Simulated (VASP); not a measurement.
# ScSiN (Cmcm) in VASP: notebook

Runs on ScSiN. Level: r2SCAN. Tasks: single point, relaxation of cell and atoms.

All numbers are computed with VASP 6.6.1; they aren't measurements. Logs are shortened: lines on timing, memory, paths and dates and some standing lists are left out, and cuts for length are marked.

**1. The cell of the first run**

It takes space group Cmcm (No. 63, orthorhombic). The conventional cell has a = 2.978 Å, b = 14.929 Å, c = 3.149 Å, α = 90.00°, β = 90.00°, γ = 90.00°. Sc (site symmetry m2m) has 5 N at 2.15 to 2.17 Å and 4 Si at 2.78 Å within 2.8 Å. Within 2.4 Å of Si (site symmetry m2m) lie 1 N at 1.82 Å and 2 Si at 2.35 Å. Within 2.4 Å of N (site symmetry m2m) lie 1 Si at 1.82 Å and 5 Sc at 2.15 to 2.17 Å.

**2. Single point, r2SCAN**

The input, POSCAR:

```
ScSiN
1.0
    2.9784416477      0.0000000000      0.0000000000
    1.4892208238     -7.4646565888      0.0000000000
    0.0000000000      0.0000000000     -3.1487843491
Sc Si N
2 2 2
Direct
    0.1756878974      0.6486242053      0.7500000000
    0.8243121026      0.3513757947      0.2500000000
    0.4414209605      0.1171580790      0.7500000000
    0.5585790395      0.8828419210      0.2500000000
    0.3194860713      0.3610278574      0.7500000000
    0.6805139287      0.6389721426      0.2500000000
```

The input, INCAR.step1:

```
SYSTEM = ScSiN
  PREC = Accurate
  ENCUT = 520
  ISMEAR = 1
  SIGMA = 0.0943
  LREAL = .FALSE.
  LASPH = .TRUE.
  NELM = 100
  NBANDS = 29
  GGA = PE
  ALGO = Normal
  EDIFF = 1E-4
  LWAVE = .TRUE.
  LCHARG = .FALSE.
```

The input, INCAR.step2:

```
SYSTEM = ScSiN
  PREC = Accurate
  ENCUT = 520
  EDIFF = 1E-7
  ISMEAR = 1
  SIGMA = 0.0943
  LREAL = .FALSE.
  LASPH = .TRUE.
  NELM = 100
  ALGO = Normal
  ISIF = 2
  LWAVE = .FALSE.
  LCHARG = .TRUE.
  METAGGA = R2SCAN
  LMIXTAU = .TRUE.
  LELF = .TRUE.
  LVHAR = .TRUE.
  NBANDS = 29
  ISTART = 1
```

The input, KPOINTS:

```
Automatic mesh
0
G
  5 5 5
  0 0 0
```

Potentials or basis: VASP PAW PBE potentials, release 64 (Sc_sv, Si, N).

On the command line:

```sh
$ cat potpaw_PBE.64/Sc_sv/POTCAR potpaw_PBE.64/Si/POTCAR potpaw_PBE.64/N/POTCAR > POTCAR
$ cp INCAR.step1 INCAR
$ mpirun -np 1 vasp_std > vasp.out
$ cp INCAR.step2 INCAR
$ mpirun -np 1 vasp_std > vasp.out
```

OUTCAR:

```text
SYSTEM = ScSiN
   PREC = Accurate
   ENCUT = 520
   EDIFF = 1E-7
   ISMEAR = 1
   LREAL = .FALSE.
   LASPH = .TRUE.
   NELM = 100
   ISIF = 2
   METAGGA = R2SCAN
   ISTART = 1

 ion  position               nearest neighbor table
   1  0.176  0.649  0.750-   5 2.15   6 2.17   6 2.17   6 2.17   6 2.17   4 2.78   4 2.78   4 2.78
                             4 2.78   2 3.10   2 3.10   2 3.10   2 3.10
   2  0.824  0.351  0.250-   6 2.15   5 2.17   5 2.17   5 2.17   5 2.17   3 2.78   3 2.78   3 2.78
                             3 2.78   1 3.10   1 3.10   1 3.10   1 3.10
   3  0.441  0.117  0.750-   5 1.82   4 2.35   4 2.35   2 2.78   2 2.78   2 2.78   2 2.78
   4  0.559  0.883  0.250-   6 1.82   3 2.35   3 2.35   1 2.78   1 2.78   1 2.78   1 2.78
   5  0.319  0.361  0.750-   3 1.82   1 2.15   2 2.17   2 2.17   2 2.17   2 2.17
   6  0.681  0.639  0.250-   4 1.82   2 2.15   1 2.17   1 2.17   1 2.17   1 2.17

  LATTYP: Found a base centered orthorhombic cell.
 ALAT       =     2.9784416477
 B/A-ratio  =     5.0124578365
 C/A-ratio  =     1.0571918881

  Lattice vectors:

 A1 = (   1.4892208239,   7.4646565888,   0.0000000000)
 A2 = (   1.4892208238,  -7.4646565888,   0.0000000000)
 A3 = (   0.0000000000,   0.0000000000,  -3.1487843491)

Analysis of symmetry for initial positions (statically):
=====================================================================
 Subroutine PRICEL returns:
 Original cell was already a primitive cell.

 Routine SETGRP: Setting up the symmetry group for a
 base centered orthorhombic supercell.

 Subroutine GETGRP returns: Found  8 space group operations
 (whereof  4 operations were pure point group operations)
 out of a pool of  8 trial point group operations.

The static configuration has the point symmetry C_2h.
 The point group associated with its full space group is D_2h.

Analysis of symmetry for dynamics (positions and initial velocities):
=====================================================================
 Subroutine PRICEL returns:
 Original cell was already a primitive cell.

 Routine SETGRP: Setting up the symmetry group for a
 base centered orthorhombic supercell.

 Subroutine GETGRP returns: Found  8 space group operations
 (whereof  4 operations were pure point group operations)
 out of a pool of  8 trial point group operations.

The dynamic configuration has the point symmetry C_2h.
 The point group associated with its full space group is D_2h.

 Subroutine INISYM returns: Found  8 space group operations
 (whereof  4 operations are pure point group operations),
 and found     1 'primitive' translations

----------------------------------------------------------------------------------------

                                     Primitive cell

  volume of cell :      70.0071

  direct lattice vectors                    reciprocal lattice vectors
     2.978441648  0.000000000  0.000000000     0.335746044  0.066982318  0.000000000
     1.489220824 -7.464656589  0.000000000     0.000000000 -0.133964636  0.000000000
     0.000000000  0.000000000 -3.148784349     0.000000000  0.000000000 -0.317582879

  length of vectors
     2.978441648  7.611759104  3.148784349     0.342362435  0.133964636  0.317582879

  position of ions in fractional coordinates (direct lattice)
     0.175687897  0.648624205  0.750000000
     0.824312103  0.351375795  0.250000000
     0.441420960  0.117158079  0.750000000
     0.558579040  0.882841921  0.250000000
     0.319486071  0.361027857  0.750000000
     0.680513929  0.638972143  0.250000000

  ion indices of the primitive-cell ions
   primitive index   ion index
                 1           1
                 2           2
                 3           3
                 4           4
                 5           5
                 6           6

----------------------------------------------------------------------------------------

 KPOINTS: Automatic mesh

Automatic generation of k-mesh.
 Grid dimensions read from file:
 generate k-points for:    5    5    5

 Generating k-lattice:

  Cartesian coordinates                     Fractional coordinates (reciprocal lattice)
     0.067149209  0.013396464  0.000000000     0.200000000 -0.000000000  0.000000000
     0.000000000 -0.026792927  0.000000000     0.000000000  0.200000000  0.000000000
     0.000000000  0.000000000 -0.063516576     0.000000000  0.000000000  0.200000000

  Length of vectors
     0.068472487  0.026792927  0.063516576

  Shift w.r.t. Gamma in fractional coordinates (k-lattice)
     0.000000000  0.000000000  0.000000000

 Subroutine IBZKPT returns following result:
 ===========================================

 Found     27 irreducible k-points:

 Following reciprocal coordinates:
            Coordinates               Weight
  0.000000  0.000000  0.000000      1.000000
  0.200000  0.000000  0.000000      4.000000
  0.400000 -0.000000  0.000000      4.000000
  0.000000  0.200000  0.000000      2.000000
  0.400000  0.200000  0.000000      2.000000
 -0.400000  0.200000  0.000000      4.000000
[... 16 lines left out ...]
  0.400000  0.200000  0.400000      4.000000
 -0.400000  0.200000  0.400000      8.000000
 [... further k-points ...]
   k-points           NKPTS =     27   k-points in BZ     NKDIM =     27   number of bands    NBANDS=     29
   number of dos      NEDOS =    301   number of ions     NIONS =      6
   total plane-waves  NPLWV =  34560
   dimension x,y,z NGX =    24 NGY =   60 NGZ =   24
   dimension x,y,z NGXF=    48 NGYF=  120 NGZF=   48
   ions per type =               2   2   2
   NGX,Y,Z   is equivalent  to a cutoff of  13.40, 13.10, 12.67 a.u.
   NGXF,Y,Z  is equivalent  to a cutoff of  26.79, 26.21, 25.34 a.u.
 SYSTEM =  ScSiN
   PREC   = accura    normal or accurate (medium, high low for compatibility)
   ISTART =      1    job   : 0-new  1-cont  2-samecut
   ICHARG =      0    charge: 1-file 2-atom 10-const
   ISPIN  =      1    spin polarized calculation?
   LNONCOLLINEAR =      F non collinear calculations
   LSORBIT =      F    spin-orbit coupling
   LASPH  =      T    aspherical Exc in radial PAW
   ENCUT  =  520.0 eV  38.22 Ry    6.18 a.u.   5.54 14.15  5.85*2*pi/ulx,y,z
   NELM   =    100;   NELMIN=  2; NELMDL=  0     # of ELM steps
   EDIFF  = 0.1E-06   stopping-criterion for ELM
   LREAL  =      F    real-space projection
   EDIFFG = 0.1E-05   stopping-criterion for IOM
   NSW    =      0    number of steps for IOM
   IBRION =     -1    ionic relax: 0-MD 1-quasi-New 2-CG
   NFREE  =      0    steps in history (QN), initial steepest desc. (CG)
   ISIF   =      2    stress and relaxation
   ISYM   =      2    0-nonsym 1-usesym 2-fastsym
   POTIM  = 0.5000    time-step for ionic-motion
   TEBEG  =    0.0;   TEEND  =   0.0 temperature during run
   PSTRESS=    0.0 pullay stress
   NELECT =      40.0000    total number of electrons
   NUPDOWN=      -1.0000    fix difference up-down
   EMIN   =  10.00;   EMAX   =-10.00  energy-range for DOS
   EFERMI =   0.00;   METHOD = LEGACY
   ISMEAR =     1;   SIGMA  =   0.09  broadening in eV -4-tet -1-fermi 0-gaus
   EFERMI_NEDOS =   21; number of points for ismear=-14 and -15
   IALGO  =     38    algorithm
   IMIX   =      4    mixing-type and parameters
     AMIX     =   0.40;   BMIX     =  1.00
     AMIX_MAG =   1.60;   BMIX_MAG =  1.00
  volume/ion in A,a.u.               =      11.67        78.74
  Fermi-wavevector in a.u.,A,eV,Ry     =   1.358462  2.567121 25.108456  1.845419
  Thomas-Fermi vector in A             =   2.485293
   LORBIT       =      0    0 simple, 1 ext, 2 COOP (PROOUT), +10 PAW based schemes
   METAGGA = R2SCAN    functional components
   LHFCALC =     F    Hartree Fock is set to
   AEXX    =    0.0000 exact exchange contribution
   IVDW    =     0    specifies the selected vdW correction
   LEPSILON=     F    determine dielectric tensor
   LRPA    =     F    only Hartree local field effects (RPA)
 non-spin polarized calculation
 Methfessel and Paxton  Order N= 1 SIGMA  =   0.09
  energy-cutoff  :      520.00
  volume of cell :       70.01
 maximum number of plane-waves:      1903
 NGX is ok and might be reduce to    24

 number of electron      39.9999999 magnetization

 Free energy of the ion-electron system (eV)
  ---------------------------------------------------
  ext. energy  EPLUGINS =         0.00000000
  ---------------------------------------------------
  free energy    TOTEN  =       -64.27346145 eV

  energy without entropy =      -64.27303879  energy(sigma->0) =      -64.27332056

 E-fermi :   9.0329     XC(G=0): -12.5932

 val. band max:        9.0274977259   @ k =   0.4000  -0.0000   0.0000
 cond. band min:       9.0400919227   @ k =   0.4000   0.2000   0.0000
 fundamental gap:      0.0125941968
 Fermi energy:         9.0328586658

 k-point     1 :       0.0000    0.0000    0.0000
  band No.  band energies     occupation
      1     -42.4666      2.00000
      2     -42.3741      2.00000
      3     -20.4565      2.00000
      4     -20.1204      2.00000
      5     -20.0640      2.00000
      6     -20.0234      2.00000
[... 21 lines left out ...]
     28      12.4541      0.00000
     29      12.8176      0.00000

 k-point     2 :       0.2000    0.0000    0.0000
  band No.  band energies     occupation
      1     -42.4327      2.00000
      2     -42.3576      2.00000
      3     -20.4489      2.00000
      4     -20.3480      2.00000
      5     -20.1219      2.00000
      6     -20.0687      2.00000
[... 21 lines left out ...]
     28      13.5915      0.00000
     29      13.7883      0.00000

 k-point     3 :       0.4000   -0.0000    0.0000
  band No.  band energies     occupation
      1     -42.3685      2.00000
      2     -42.3396      2.00000
      3     -20.7255      2.00000
      4     -20.7071      2.00000
      5     -20.1534      2.00000
      6     -20.0449      2.00000
[... 638 lines left out ...]
      5     -20.3387      2.00000
      6     -20.2686      2.00000
[... 21 lines left out ...]
     28      13.5806      0.00000
     29      13.7023      0.00000

 k-point    24 :      -0.4000    0.2000    0.4000
  band No.  band energies     occupation
      1     -42.3233      2.00000
      2     -42.3143      2.00000
      3     -20.5522      2.00000
      4     -20.5241      2.00000
      5     -20.3390      2.00000
      6     -20.2687      2.00000
[... 21 lines left out ...]
     28      13.6062      0.00000
     29      13.7100      0.00000

 [... further k-points ...]

------------------------ aborting loop because EDIFF is reached ----------------------------------------

  FORCE on cell =-STRESS in cart. coord.  units (eV):
  Direction    XX          YY          ZZ          XY          YZ          ZX
  --------------------------------------------------------------------------------------
  -------------------------------------------------------------------------------------
  Total        9.4556757      9.2077512      9.3709766      0.0000000      0.0000000      0.0000000
  in kB      216.4020173    210.7280315    214.4635992      0.0000000      0.0000000      0.0000000
  external PRESSURE =     213.8645493 kB  Pullay stress =       0.0000000 kB

 VOLUME and BASIS-vectors are now :
 -----------------------------------------------------------------------------
  energy-cutoff  :      520.00
  volume of cell :       70.01
      direct lattice vectors                 reciprocal lattice vectors
     2.978441648  0.000000000  0.000000000     0.335746044  0.066982318  0.000000000
     1.489220824 -7.464656589  0.000000000     0.000000000 -0.133964636  0.000000000
     0.000000000  0.000000000 -3.148784349     0.000000000  0.000000000 -0.317582879

 POSITION                                       TOTAL-FORCE (eV/Angst)
 -----------------------------------------------------------------------------------
      1.48922     -4.84176     -2.36159        -0.000000     -0.068354     -0.000000
      2.97844     -2.62290     -0.78720         0.000000      0.068354      0.000000
      1.48922     -0.87454     -2.36159         0.000000      0.048733     -0.000000
      2.97844     -6.59011     -0.78720        -0.000000     -0.048733      0.000000
      1.48922     -2.69495     -2.36159         0.000000      0.028826     -0.000000
      2.97844     -4.76971     -0.78720        -0.000000     -0.028826      0.000000
 -----------------------------------------------------------------------------------
    total drift:                               -0.000000      0.000000      0.000000

  FREE ENERGIE OF THE ION-ELECTRON SYSTEM (eV)
  ---------------------------------------------------
  free  energy   TOTEN  =       -64.2734614512 eV

  energy  without entropy=      -64.2730387859  energy(sigma->0) =      -64.27332056
```

It took 2 min on 1 thread of AMD EPYC 9R45 (Zen 5), shared host; peak memory 0.19 GiB.

Results:

```
Free energy            : -64.2735 eV
Pressure               : 21.4 GPa
Largest force          : 0.068 eV/Å
Band gap on the k mesh : zero (bands 20 and 21 overlap by 0.99 eV)
```

Forces in eV/Å, atoms in the order of the input:
```
Sc   0.000 -0.068  0.000
Sc   0.000  0.068  0.000
Si   0.000  0.049  0.000
Si   0.000 -0.049  0.000
N    0.000  0.029  0.000
N    0.000 -0.029  0.000
```

Caveat: the k points lie up to 0.43 Å⁻¹ apart, too coarse for converged energies and pressures of a metal; the PAW data sets were made with another functional, which shifts forces and pressure a little.

**3. Relaxation of cell and atoms, r2SCAN, target pressure 20 GPa, at which the enthalpy is minimised**

This run uses another cell than the first one, of 12.99 Å³/atom.

The input, POSCAR:

```
ScSiN
1.0
    3.7066260000      0.0000000000      0.0000000000
    1.8533130000     -6.1141080000      0.0000000000
    0.0000000000      0.0000000000     -3.4381230000
Sc Si N
2 2 2
Direct
    0.1386000000      0.7228000000      0.7500000000
    0.8614000000      0.2772000000      0.2500000000
    0.4624000000      0.0752000000      0.7500000000
    0.5376000000      0.9248000000      0.2500000000
    0.3357000000      0.3286000000      0.7500000000
    0.6643000000      0.6714000000      0.2500000000
```

The input, INCAR.step1:

```
PREC = Accurate ; ENCUT = 600
ISMEAR = 1 ; SIGMA = 0.0943
LREAL = F ; LASPH = T
NELM = 80 ; GGA = PE
ALGO = Normal ; EDIFF = 1E-4
LWAVE = T ; LCHARG = F
```

The input, INCAR.step2:

```
PREC = Accurate ; ENCUT = 600
EDIFF = 1E-6 ; ISMEAR = 1
SIGMA = 0.0943 ; LREAL = F
LASPH = T ; NELM = 80
ALGO = Normal ; ISIF = 3
LWAVE = F ; LCHARG = F
METAGGA = R2SCAN ; LMIXTAU = T
IBRION = 2 ; NSW = 80
EDIFFG = -0.03 ; PSTRESS = 200.0
ISTART = 1
```

The input, KPOINTS:

```
Automatic mesh
0
Gamma
  5 5 5
```

Potentials or basis: VASP PAW PBE potentials, release 64 (Sc_sv, Si, N).

On the command line:

```sh
$ cat potpaw_PBE.64/Sc_sv/POTCAR potpaw_PBE.64/Si/POTCAR potpaw_PBE.64/N/POTCAR > POTCAR
$ cp INCAR.step1 INCAR
$ mpirun -np 1 vasp_std > vasp.out
$ cp INCAR.step2 INCAR
$ mpirun -np 1 vasp_std > vasp.out
```

Run time: 53 min. Hardware: 1 thread of AMD EPYC 9R45 (Zen 5), shared host; peak memory 0.24 GiB.

It converged, with:

```
Free energy                                                : -64.2999 eV
Relaxed volume                                             : 11.71 Å³/atom
Relaxed cell                                               : a = 2.977 Å, b = 7.552 Å, c = 3.187 Å, α = 90.00°, β = 90.00°, γ = 78.63°
Space group after relaxing (to 0.1 Å)                      : Cmcm (No. 63)
Energy change on relaxing (the run minimises the enthalpy) : -579.4 meV/atom
Ionic steps                                                : 32
Pressure after relaxing                                    : 19.9 GPa
Largest force after relaxing                               : 0.029 eV/Å
Band gap on the k mesh                                     : zero (bands 20 and 21 overlap by 0.90 eV)
```

Forces on the atoms (eV/Å):
```
Sc   0.000  0.029  0.000
Sc   0.000 -0.029  0.000
Si   0.000  0.007  0.000
Si   0.000 -0.007  0.000
N    0.000 -0.011  0.000
N    0.000  0.011  0.000
```

Stress tensor (GPa, compression positive):
```
19.90  0.00  0.00
 0.00 20.04  0.00
 0.00  0.00 19.87
```

Step by step:
```
step  energy change (eV)  largest force (eV/Å)  pressure (GPa)  volume (Å³)
   1              0.0000                7.2770           25.15        77.92
   2             -0.7762                4.3111           -8.99        81.09
   3             -2.1987                4.1453           -0.06        79.74
   4             -1.0794                3.8851           35.76        65.32
   5             -2.5678                1.3501           13.72        71.18
   6             -2.2910                1.0080           28.99        67.93
   7             -2.4477                0.8360           23.81        68.92
   8             -2.5973                1.3895           21.15        69.54
   9             -2.5867                0.8984           21.61        69.40
  10             -2.8076                0.4473           17.79        70.61
  11             -2.8279                0.5512           17.36        70.77
  12             -2.7992                0.4105           18.85        69.97
  13             -2.5194                0.5456           26.37        67.45
  14             -2.6822                0.3765           22.71        68.57
  15             -2.7265                0.4820           22.35        68.55
  16             -2.7892                0.8199           22.12        68.47
  17             -2.8037                1.1462           23.97        68.15
  18             -2.8237                1.1228           23.24        68.28
  19             -2.9363                0.9086           22.53        68.61
  20             -3.0451                0.9359           21.52        69.01
  21             -3.2190                0.5906           20.68        69.73
  22             -3.3142                0.4973           20.35        69.86
  23             -3.4464                0.3662           20.11        70.20
  24             -3.4703                0.1307           19.69        70.27
  25             -3.4781                0.2697           19.47        70.31
  26             -3.4593                0.1518           20.14        70.13
  27             -3.4511                0.1194           20.41        70.06
  28             -3.4335                0.1030           20.96        69.92
  29             -3.4456                0.0995           20.59        70.02
  30             -3.4709                0.0729           20.01        70.21
  31             -3.4823                0.0685           19.76        70.30
  32             -3.4764                0.0286           19.94        70.25
```

Final structure:
```cif
data_structure
_symmetry_space_group_name_H-M 'P 1'
_symmetry_Int_Tables_number 1
_cell_length_a 2.9770
_cell_length_b 7.5520
_cell_length_c 3.1873
_cell_angle_alpha 90.000
_cell_angle_beta 90.000
_cell_angle_gamma 78.633
_cell_volume 70.25
loop_
_atom_site_label
_atom_site_type_symbol
_atom_site_fract_x
_atom_site_fract_y
_atom_site_fract_z
_atom_site_occupancy
Sc1 Sc 0.17491 0.65018 0.75000 1
Sc2 Sc 0.82509 0.34982 0.25000 1
Si1 Si 0.44258 0.11484 0.75000 1
Si2 Si 0.55742 0.88516 0.25000 1
N1 N 0.32006 0.35989 0.75000 1
N2 N 0.67994 0.64011 0.25000 1
```

Levels at points of the mesh, in eV from the Fermi level:
```
           k point  band 16  band 17  band 18  band 19  band 20  band 21  band 22  band 23  band 24
(0.00, 0.00, 0.00)    -3.10    -2.75    -1.37    -1.22    -0.61    -0.21     1.43     1.81     2.42
```

Caveat: the k points lie up to 0.43 Å⁻¹ apart in the final cell, too coarse for converged energies and pressures of a metal; the cell is relaxed towards a set pressure, so the run minimises the enthalpy, not the energy; a cell axis changed by over 15 % at a fixed basis, so the end point is rough; the PAW data sets were made with another functional, which shifts forces and pressure a little.

The gap in the log of VASP goes by the Fermi energy; the results here count the filled bands.